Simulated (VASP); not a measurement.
Set up this calculation in VASP 6.6.1, as the native input.

| Property | Result |
| --- | --- |
| Task | relaxation of cell and atoms |
| Functional | LDA |
| Potentials or basis | VASP PAW LDA potentials, release 64 (Ti_sv, N) |
| Cutoff | 600 eV |
| k mesh | 18 × 18 × 18 |
| Occupations | gaussian, width 0.1 eV |
| Spin | no spin polarisation |
| Dipole correction | no |
| Further INCAR settings | ALGO = Normal; EDIFF = 1e-07; IBRION = 2; EDIFFG = -0.002; NSW = 100; ISIF = 3 |

The structure of TiN lies in POSCAR:

```
TiN
1.0
    0.0000000000      2.0864398362      2.0864398362
    2.0864398362      0.0000000000      2.0864398362
    2.0864398362      2.0864398362      0.0000000000
Ti N
1 1
Direct
    0.0000000000      0.0000000000      0.0000000000
    0.5000000000      0.5000000000      0.5000000000
```

These files were run (other wordings do the same):

INCAR

```
SYSTEM = TiN
PREC = Accurate
ENCUT = 600
EDIFF = 1E-7
ISMEAR = 0
SIGMA = 0.1
LREAL = .False.
LASPH = .True.
NELM = 120
ALGO = Normal
ISIF = 3
LWAVE = .False.
LCHARG = .False.
GGA = CA
IBRION = 2
NSW = 100
EDIFFG = -0.002
GGA_COMPAT = .False.
NELMIN = 4
```

KPOINTS

```
Automatic mesh
0
Gamma
  18 18 18
  0 0 0
```

Potentials or basis: VASP PAW LDA potentials, release 64 (Ti_sv, N).

Launch:

```sh
$ cat potpaw_LDA.64/Ti_sv/POTCAR potpaw_LDA.64/N/POTCAR > POTCAR
$ mpirun -np 1 vasp_std > vasp.out
```

Results of the run:

```json
{
  "Relaxed volume": "9.10 Å³/atom",
  "Relaxed cell": "a = 2.953 Å, b = 2.953 Å, c = 2.953 Å, α = 60.00°, β = 60.00°, γ = 60.00°",
  "Space group after relaxing (to 0.1 Å)": "Fm-3m (No. 225)",
  "Energy gained by relaxing": "0.0 meV/atom",
  "Ionic steps": "3",
  "Pressure after relaxing": "0.0 GPa",
  "Band gap on the k mesh": "zero (an odd number of electrons rules out a gap without spin polarisation)"
}
```

Caveat: an odd number of electrons without spin polarisation forces a metal; a magnetic or distorted state may lie lower.

Run time: 79 s on 1 thread of Intel Xeon 8481C (shared host), peak memory 0.18 GiB.
